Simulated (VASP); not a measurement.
# CaO (Fm-3m) in VASP: settings compared

Aim: see how the results for CaO move with the level of theory and the settings. Levels: PBE, r2SCAN. Tasks: single point, relaxation of cell and atoms.

All numbers are computed with VASP 6.6.1; they aren't measurements. Logs are shortened: lines on timing, memory, paths and dates and some standing lists are left out, and cuts for length are marked.

## Step 1: The cell of the first run

Symmetry: Fm-3m, No. 225, cubic system. The conventional cell has a = 4.831 Å, b = 4.831 Å, c = 4.831 Å, α = 90.00°, β = 90.00°, γ = 90.00°. Within 3.2 Å of Ca (site symmetry m-3m) lie 6 O at 2.42 Å. O (site symmetry m-3m) has 6 Ca at 2.42 Å within 3.2 Å.

## Step 2: Single point, PBE

INCAR

```
SYSTEM = CaO
PREC = Accurate ; ENCUT = 600
EDIFF = 1E-6 ; ISMEAR = 0
SIGMA = 0.01 ; LREAL = .FALSE.
LASPH = .TRUE. ; NELM = 120
ALGO = Normal ; ISIF = 2
LWAVE = .FALSE. ; LCHARG = .FALSE.
GGA = PE ; NBANDS = 15
GGA_COMPAT = .FALSE.
```

KPOINTS

```
Automatic mesh
0
G
  8 8 8
  0 0 0
```

POSCAR

```
CaO
1.0
    0.0000000000      2.4153862323      2.4153862323
    2.4153862323      0.0000000000      2.4153862323
    2.4153862323      2.4153862323      0.0000000000
Ca O
1 1
Direct
    0.0000000000      0.0000000000      0.0000000000
    0.5000000000      0.5000000000      0.5000000000
```

Potentials or basis: VASP PAW PBE potentials, release 64 (Ca_sv, O).

On the command line:

```
$ cat potpaw_PBE.64/Ca_sv/POTCAR potpaw_PBE.64/O/POTCAR > POTCAR
$ mpirun -np 1 vasp_std > vasp.out
```

OUTCAR:

```text
SYSTEM = CaO
   PREC = Accurate
   ENCUT = 600
   EDIFF = 1E-6
   ISMEAR = 0
   LREAL = .FALSE.
   LASPH = .TRUE.
   NELM = 120
   ISIF = 2
   GGA = PE

 ion  position               nearest neighbor table
   1  0.000  0.000  0.000-   2 2.42   2 2.42   2 2.42   2 2.42   2 2.42   2 2.42
   2  0.500  0.500  0.500-   1 2.42   1 2.42   1 2.42   1 2.42   1 2.42   1 2.42

  LATTYP: Found a face centered cubic cell.
 ALAT       =     4.8307724646

  Lattice vectors:

 A1 = (   0.0000000000,   2.4153862323,   2.4153862323)
 A2 = (   2.4153862323,   0.0000000000,   2.4153862323)
 A3 = (   2.4153862323,   2.4153862323,   0.0000000000)

Analysis of symmetry for initial positions (statically):
=====================================================================
 Subroutine PRICEL returns:
 Original cell was already a primitive cell.

 Routine SETGRP: Setting up the symmetry group for a
 face centered cubic supercell.

 Subroutine GETGRP returns: Found 48 space group operations
 (whereof 48 operations were pure point group operations)
 out of a pool of 48 trial point group operations.

The static configuration has the point symmetry O_h .

Analysis of symmetry for dynamics (positions and initial velocities):
=====================================================================
 Subroutine PRICEL returns:
 Original cell was already a primitive cell.

 Routine SETGRP: Setting up the symmetry group for a
 face centered cubic supercell.

 Subroutine GETGRP returns: Found 48 space group operations
 (whereof 48 operations were pure point group operations)
 out of a pool of 48 trial point group operations.

The dynamic configuration has the point symmetry O_h .

 Subroutine INISYM returns: Found 48 space group operations
 (whereof 48 operations are pure point group operations),
 and found     1 'primitive' translations

----------------------------------------------------------------------------------------

                                     Primitive cell

  volume of cell :      28.1832

  direct lattice vectors                    reciprocal lattice vectors
     0.000000000  2.415386232  2.415386232    -0.207006231  0.207006231  0.207006231
     2.415386232  0.000000000  2.415386232     0.207006231 -0.207006231  0.207006231
     2.415386232  2.415386232  0.000000000     0.207006231  0.207006231 -0.207006231

  length of vectors
     3.415871968  3.415871968  3.415871968     0.358545309  0.358545309  0.358545309

  position of ions in fractional coordinates (direct lattice)
     0.000000000  0.000000000  0.000000000
     0.500000000  0.500000000  0.500000000

  ion indices of the primitive-cell ions
   primitive index   ion index
                 1           1
                 2           2

----------------------------------------------------------------------------------------

 KPOINTS: Automatic mesh

Automatic generation of k-mesh.
 Grid dimensions read from file:
 generate k-points for:    8    8    8

 Generating k-lattice:

  Cartesian coordinates                     Fractional coordinates (reciprocal lattice)
    -0.025875779  0.025875779  0.025875779     0.125000000  0.000000000  0.000000000
     0.025875779 -0.025875779  0.025875779     0.000000000  0.125000000  0.000000000
     0.025875779  0.025875779 -0.025875779     0.000000000  0.000000000  0.125000000

  Length of vectors
     0.044818164  0.044818164  0.044818164

  Shift w.r.t. Gamma in fractional coordinates (k-lattice)
     0.000000000  0.000000000  0.000000000

 Subroutine IBZKPT returns following result:
 ===========================================

 Found     29 irreducible k-points:

 Following reciprocal coordinates:
            Coordinates               Weight
  0.000000  0.000000  0.000000      1.000000
  0.125000  0.000000  0.000000      8.000000
  0.250000  0.000000  0.000000      8.000000
  0.375000  0.000000  0.000000      8.000000
  0.500000  0.000000  0.000000      4.000000
  0.125000  0.125000  0.000000      6.000000
[... 16 lines left out ...]
  0.500000  0.250000  0.125000     48.000000
 -0.375000  0.250000  0.125000     24.000000
 [... further k-points ...]
   k-points           NKPTS =     29   k-points in BZ     NKDIM =     29   number of bands    NBANDS=     15
   number of dos      NEDOS =    301   number of ions     NIONS =      2
   total plane-waves  NPLWV =  21952
   dimension x,y,z NGX =    28 NGY =   28 NGZ =   28
   dimension x,y,z NGXF=    56 NGYF=   56 NGZF=   56
   ions per type =               1   1
   NGX,Y,Z   is equivalent  to a cutoff of  13.63, 13.63, 13.63 a.u.
   NGXF,Y,Z  is equivalent  to a cutoff of  27.25, 27.25, 27.25 a.u.
 SYSTEM =  CaO
   PREC   = accura    normal or accurate (medium, high low for compatibility)
   ISTART =      0    job   : 0-new  1-cont  2-samecut
   ICHARG =      2    charge: 1-file 2-atom 10-const
   ISPIN  =      1    spin polarized calculation?
   LNONCOLLINEAR =      F non collinear calculations
   LSORBIT =      F    spin-orbit coupling
   LASPH  =      T    aspherical Exc in radial PAW
   ENCUT  =  600.0 eV  44.10 Ry    6.64 a.u.   6.82  6.82  6.82*2*pi/ulx,y,z
   NELM   =    120;   NELMIN=  2; NELMDL= -5     # of ELM steps
   EDIFF  = 0.1E-05   stopping-criterion for ELM
   LREAL  =      F    real-space projection
   EDIFFG = 0.1E-04   stopping-criterion for IOM
   NSW    =      0    number of steps for IOM
   IBRION =     -1    ionic relax: 0-MD 1-quasi-New 2-CG
   NFREE  =      0    steps in history (QN), initial steepest desc. (CG)
   ISIF   =      2    stress and relaxation
   ISYM   =      2    0-nonsym 1-usesym 2-fastsym
   POTIM  = 0.5000    time-step for ionic-motion
   TEBEG  =    0.0;   TEEND  =   0.0 temperature during run
   PSTRESS=    0.0 pullay stress
   NELECT =      16.0000    total number of electrons
   NUPDOWN=      -1.0000    fix difference up-down
   EMIN   =  10.00;   EMAX   =-10.00  energy-range for DOS
   EFERMI =   0.00;   METHOD = LEGACY
   ISMEAR =     0;   SIGMA  =   0.01  broadening in eV -4-tet -1-fermi 0-gaus
   EFERMI_NEDOS =   21; number of points for ismear=-14 and -15
   IALGO  =     38    algorithm
   IMIX   =      4    mixing-type and parameters
     AMIX     =   0.40;   BMIX     =  1.00
     AMIX_MAG =   1.60;   BMIX_MAG =  1.00
  volume/ion in A,a.u.               =      14.09        95.09
  Fermi-wavevector in a.u.,A,eV,Ry     =   1.355558  2.561634 25.001231  1.837539
  Thomas-Fermi vector in A             =   2.482636
   LORBIT       =      0    0 simple, 1 ext, 2 COOP (PROOUT), +10 PAW based schemes
   GGA     = PE    functional components
   LHFCALC =     F    Hartree Fock is set to
   AEXX    =    0.0000 exact exchange contribution
   IVDW    =     0    specifies the selected vdW correction
   LEPSILON=     F    determine dielectric tensor
   LRPA    =     F    only Hartree local field effects (RPA)
 non-spin polarized calculation
 Gauss-broadening in eV      SIGMA  =   0.01
  energy-cutoff  :      600.00
  volume of cell :       28.18
 maximum number of plane-waves:       960
   NGX = 13   NGY = 13   NGZ = 13

 number of electron      15.9999999 magnetization

 Free energy of the ion-electron system (eV)
  ---------------------------------------------------
  ext. energy  EPLUGINS =         0.00000000
  ---------------------------------------------------
  free energy    TOTEN  =       -12.80757992 eV

  energy without entropy =      -12.80757992  energy(sigma->0) =      -12.80757992

 E-fermi :   2.3436     XC(G=0): -10.4015

 val. band max:        2.2635530516   @ k =   0.0000   0.0000   0.0000
 cond. band min:       5.9035869974   @ k =   0.5000   0.5000   0.0000
 fundamental gap:      3.6400339458
 Fermi energy:         2.3436467232

 k-point     1 :       0.0000    0.0000    0.0000
  band No.  band energies     occupation
      1     -35.4356      2.00000
      2     -16.2105      2.00000
      3     -16.2105      2.00000
      4     -16.2105      2.00000
      5     -13.2397      2.00000
      6       2.2636      2.00000
      7       2.2636      2.00000
      8       2.2636      2.00000
      9       6.8552      0.00000
     10       8.4517      0.00000
     11       8.4517      0.00000
     12       8.4517      0.00000
     13       9.9292      0.00000
     14       9.9292      0.00000
     15      17.2418      0.00000

 k-point     2 :       0.1250    0.0000    0.0000
  band No.  band energies     occupation
      1     -35.4217      2.00000
      2     -16.4059      2.00000
      3     -16.2181      2.00000
      4     -16.2181      2.00000
      5     -13.0329      2.00000
      6       1.7338      2.00000
      7       2.0587      2.00000
      8       2.0587      2.00000
      9       7.5361      0.00000
     10       8.4113      0.00000
     11       8.7109      0.00000
     12       8.7109      0.00000
     13      10.2873      0.00000
     14      10.2873      0.00000
     15      17.8004      0.00000

 k-point     3 :       0.2500    0.0000    0.0000
  band No.  band energies     occupation
      1     -35.3878      2.00000
      2     -16.8025      2.00000
      3     -16.2365      2.00000
      4     -16.2365      2.00000
      5     -12.6074      2.00000
      6       0.7469      2.00000
      7       1.6191      2.00000
      8       1.6191      2.00000
      9       8.4709      0.00000
     10       8.9899      0.00000
     11       9.3901      0.00000
     12       9.3901      0.00000
     13      11.1501      0.00000
     14      11.1501      0.00000
     15      18.0449      0.00000

 k-point     4 :       0.3750    0.0000    0.0000
  band No.  band energies     occupation
      1     -35.3537      2.00000
      2     -17.1345      2.00000
      3     -16.2547      2.00000
      4     -16.2547      2.00000
      5     -12.2434      2.00000
      6      -0.0444      2.00000
      7       1.2365      2.00000
      8       1.2365      2.00000
      9       8.9158      0.00000
     10      10.1730      0.00000
     11      10.1730      0.00000
     12      10.2182      0.00000
     13      12.0913      0.00000
     14      12.0913      0.00000
     15      16.8758      0.00000
[... 307 lines left out ...]
 k-point    22 :       0.3750    0.2500    0.1250
  band No.  band energies     occupation
      1     -35.3631      2.00000
      2     -16.8396      2.00000
      3     -16.3613      2.00000
      4     -16.2707      2.00000
      5     -12.5622      2.00000
      6       0.4697      2.00000
      7       1.5016      2.00000
      8       1.7527      2.00000
      9       7.6132      0.00000
     10       9.2538      0.00000
     11      10.0673      0.00000
     12      10.3740      0.00000
     13      11.1393      0.00000
     14      12.3056      0.00000
     15      18.4971      0.00000

 k-point    23 :       0.5000    0.2500    0.1250
  band No.  band energies     occupation
      1     -35.3360      2.00000
      2     -16.9853      2.00000
      3     -16.4228      2.00000
      4     -16.3059      2.00000
      5     -12.4219      2.00000
      6       0.2883      2.00000
      7       1.2156      2.00000
      8       1.4315      2.00000
      9       8.1035      0.00000
     10       9.6669      0.00000
     11      10.6457      0.00000
     12      10.7280      0.00000
     13      12.0644      0.00000
     14      13.2265      0.00000
     15      16.8538      0.00000

 k-point    24 :      -0.3750    0.2500    0.1250
  band No.  band energies     occupation
      1     -35.3248      2.00000
      2     -17.0444      2.00000
      3     -16.4373      2.00000
      4     -16.3297      2.00000
      5     -12.3679      2.00000
      6       0.2365      2.00000
      7       1.1502      2.00000
      8       1.2287      2.00000
      9       8.9524      0.00000
     10       9.0317      0.00000
     11      10.9309      0.00000
     12      11.0873      0.00000
     13      12.3501      0.00000
     14      14.0347      0.00000
     15      15.8962      0.00000

 [... further k-points ...]

------------------------ aborting loop because EDIFF is reached ----------------------------------------

  FORCE on cell =-STRESS in cart. coord.  units (eV):
  Direction    XX          YY          ZZ          XY          YZ          ZX
  --------------------------------------------------------------------------------------
  -------------------------------------------------------------------------------------
  Total        0.0763390      0.0763390      0.0763390      0.0000000      0.0000000     -0.0000000
  in kB        4.3397779      4.3397779      4.3397779      0.0000000      0.0000000     -0.0000000
  external PRESSURE =       4.3397779 kB  Pullay stress =       0.0000000 kB

 VOLUME and BASIS-vectors are now :
 -----------------------------------------------------------------------------
  energy-cutoff  :      600.00
  volume of cell :       28.18
      direct lattice vectors                 reciprocal lattice vectors
     0.000000000  2.415386232  2.415386232    -0.207006231  0.207006231  0.207006231
     2.415386232  0.000000000  2.415386232     0.207006231 -0.207006231  0.207006231
     2.415386232  2.415386232  0.000000000     0.207006231  0.207006231 -0.207006231

 POSITION                                       TOTAL-FORCE (eV/Angst)
 -----------------------------------------------------------------------------------
      0.00000      0.00000      0.00000        -0.000000     -0.000000     -0.000000
      2.41539      2.41539      2.41539         0.000000      0.000000      0.000000
 -----------------------------------------------------------------------------------
    total drift:                                0.000000      0.000000      0.000000

  FREE ENERGIE OF THE ION-ELECTRON SYSTEM (eV)
  ---------------------------------------------------
  free  energy   TOTEN  =       -12.8075799226 eV

  energy  without entropy=      -12.8075799226  energy(sigma->0) =      -12.80757992
```

Wall time 16 s (1 thread of Intel Xeon Platinum 8375C at 2.90GHz (Ice Lake), shared host); peak memory 0.16 GiB.

What came out:

```
Free energy            : -12.8076 eV
Pressure               : 0.4 GPa
Band gap on the k mesh : 3.64 eV (least direct gap 4.02 eV)
```

A k mesh can miss the band edges.

## Step 3: Single point, r2SCAN

POSCAR

```
CaO
1.0
    0.0000000000      2.4155243932      2.4155243932
    2.4155243932      0.0000000000      2.4155243932
    2.4155243932      2.4155243932      0.0000000000
Ca O
1 1
Direct
    0.0000000000      0.0000000000      0.0000000000
    0.5000000000      0.5000000000      0.5000000000
```

INCAR.step1

```
ALGO = Normal
EDIFF = 1E-5
ENCUT = 660
GGA = PE
GGA_COMPAT = False
ISMEAR = 0
LASPH = True
LCHARG = False
LREAL = False
LWAVE = True
NBANDS = 15
NELM = 120
PREC = Accurate
SIGMA = 0.02
```

INCAR.step2

```
ALGO = Normal
EDIFF = 1E-6
ENCUT = 660
GGA_COMPAT = False
ISIF = 2
ISMEAR = 0
ISTART = 1
LASPH = True
LCHARG = False
LMIXTAU = True
LREAL = False
LWAVE = False
METAGGA = R2SCAN
NBANDS = 15
NELM = 120
PREC = Accurate
SIGMA = 0.02
```

KPOINTS

```
k-points
0
Gamma
  8 8 8
```

Potentials or basis: VASP PAW PBE potentials, release 64 (Ca_sv, O).

On the command line:

```
$ cat potpaw_PBE.64/Ca_sv/POTCAR potpaw_PBE.64/O/POTCAR > POTCAR
$ cp INCAR.step1 INCAR
$ mpirun -np 1 vasp_std > vasp.out
$ cp INCAR.step2 INCAR
$ mpirun -np 1 vasp_std > vasp.out
```

Run time: 90 s. Hardware: 1 thread of Intel Xeon Platinum 8375C at 2.90GHz (Ice Lake), shared host; peak memory 0.18 GiB.

Results (log left out):

* Free energy: -19.4580 eV
* Pressure: -1.7 GPa
* Band gap on the k mesh: 4.19 eV (least direct gap 4.57 eV)

Levels at points of the mesh, in eV from the valence-band top:
| k point | band 4 | band 5 | band 6 | band 7 | band 8 | band 9 | band 10 | band 11 | band 12 | band 13 |
| --- | --- | --- | --- | --- | --- | --- | --- | --- | --- | --- |
| (0.00, 0.00, 0.00) | -19.02 | -16.44 | 0.00 | 0.00 | 0.00 | 5.30 | 6.82 | 6.82 | 6.82 | 8.38 |
| (0.50, 0.00, 0.00) | -19.07 | -15.23 | -2.57 | -1.17 | -1.17 | 7.62 | 8.96 | 8.96 | 9.09 | 11.06 |
| (0.50, 0.50, 0.00) | -19.24 | -16.22 | -1.30 | -0.38 | -0.38 | 4.19 | 8.65 | 9.54 | 10.13 | 10.13 |

Caveat: the PAW data sets were made with another functional, which shifts forces and pressure a little. A k mesh can miss the band edges.

## Step 4: Relaxation of cell and atoms, PBE

INCAR

```
PREC = Accurate
ENCUT = 600
EDIFF = 1E-7
ISMEAR = 0
SIGMA = 0.01
LREAL = F
LASPH = T
NELM = 120
ALGO = Normal
ISIF = 3
LWAVE = F
LCHARG = F
GGA = PE
IBRION = 2
NSW = 80
EDIFFG = -0.001
GGA_COMPAT = F
NELMIN = 4
```

KPOINTS

```
Automatic mesh
0
Gamma
  8 8 8
```

POSCAR is that of step 3.

On the command line:

```
$ cat potpaw_PBE.64/Ca_sv/POTCAR potpaw_PBE.64/O/POTCAR > POTCAR
$ mpirun -np 1 vasp_std > vasp.out
```

Run time: 49 s. Hardware: 1 thread of Intel Xeon Platinum 8375C at 2.90GHz (Ice Lake), shared host; peak memory 0.17 GiB.

The run converged. Its results:

```
Free energy                           : -12.8078 eV
Relaxed volume                        : 14.15 Å³/atom
Relaxed cell                          : a = 3.421 Å, b = 3.421 Å, c = 3.421 Å, α = 60.00°, β = 60.00°, γ = 60.00°
Space group after relaxing (to 0.1 Å) : Fm-3m (No. 225)
Energy gained by relaxing             : 0.1 meV/atom
Ionic steps                           : 3
Pressure after relaxing               : 0.0 GPa
Band gap on the k mesh                : 3.64 eV (least direct gap 4.02 eV)
```

Step by step:
```csv
step,energy change (eV),largest force (eV/Å),pressure (GPa),volume (Å³)
1,0.0000,0.0000,0.44,28.19
2,-0.0001,0.0000,-0.16,28.35
3,-0.0002,0.0000,0.00,28.30
```

Final structure:
```xyz
2
Lattice="0.0000 2.4188 2.4188 2.4188 0.0000 2.4188 2.4188 2.4188 0.0000" Properties=species:S:1:pos:R:3 pbc="T T T"
Ca    0.0000    0.0000    0.0000
O     2.4188    2.4188    2.4188
```

Levels at points of the mesh, in eV from the valence-band top:
```csv
k point,band 4,band 5,band 6,band 7,band 8,band 9,band 10,band 11,band 12
"(0.00, 0.00, 0.00)",-18.49,-15.50,0.00,0.00,0.00,4.56,6.18,6.18,6.18
"(0.50, 0.00, 0.00)",-18.54,-14.38,-2.59,-1.16,-1.16,6.96,8.25,8.25,8.36
"(0.50, 0.50, 0.00)",-18.71,-15.26,-1.31,-0.38,-0.38,3.64,7.90,8.78,9.40
```

A k mesh can miss the band edges.

## Step 5: Summary

```csv
task,level,cell,cutoff (eV),smearing,gap on the mesh (eV),pressure (GPa)
single point,PBE,"a = 3.416 Å, angles 60.0°, 2 atoms",600,gaussian 0.01 eV,3.64,0.4
single point,r2SCAN,"a = 3.416 Å, angles 60.0°, 2 atoms",660,gaussian 0.02 eV,4.19,-1.7
relaxation of cell and atoms,PBE,"relaxed from a = 3.416 Å, angles 60.0°, 2 atoms",600,gaussian 0.01 eV,3.64,0.0
```

Alike in all rows: potentials or basis VASP PAW PBE potentials, release 64 (Ca_sv, O); no spin polarisation; k mesh 8 × 8 × 8.

Caveats: the PAW data sets were made with another functional, which shifts forces and pressure a little (at least some runs).

Absolute energies hang on the potentials; compare differences alone.
